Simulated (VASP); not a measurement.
Runs of VASP 6.6.1 on MnS. The structure is that of space group Fm-3m (No. 225), or close to it. The cells are those of the table. 

```tsv
cell	gap on the mesh (eV)	pressure (GPa)
a = 3.166 Å, angles 60.0°, 2 atoms	none	(a)
a = 3.287 Å, angles 60.0°, 2 atoms	none	4.7
a = 3.319 Å, angles 60.0°, 2 atoms	none	-0.1
a = 3.246 Å, angles 60.0°, 2 atoms	none	11.9
```

Alike in all rows: task single point; level PBE; potentials or basis VASP PAW PBE potentials, release 64 (Mn_pv, S); no spin polarisation; k mesh 16 × 16 × 16; cutoff (eV) 500; smearing gaussian 0.1 eV.

Question: Fill in the values left out.

Answer: (a) 30.0.

Caveats: an odd number of electrons without spin polarisation forces a metal; a magnetic or distorted state may lie lower; the run has no spin polarisation; semilocal functionals often make such compounds metallic where correlation or magnetic order opens a gap, which also shifts bond lengths; the cell stands under pressure (at least some runs).

A gap of «none» marks levels without a gap at the run's occupations.

Timing: 4 timed runs behind this (PBE single point; inputs of 2 atoms) took 27 to 42 s of wall time each, on one MPI rank of Intel Xeon (Emerald Rapids) or Intel Xeon 8481C. Launch command: `mpirun -np 1 vasp_std > vasp.out`. The hosts were shared with other jobs.
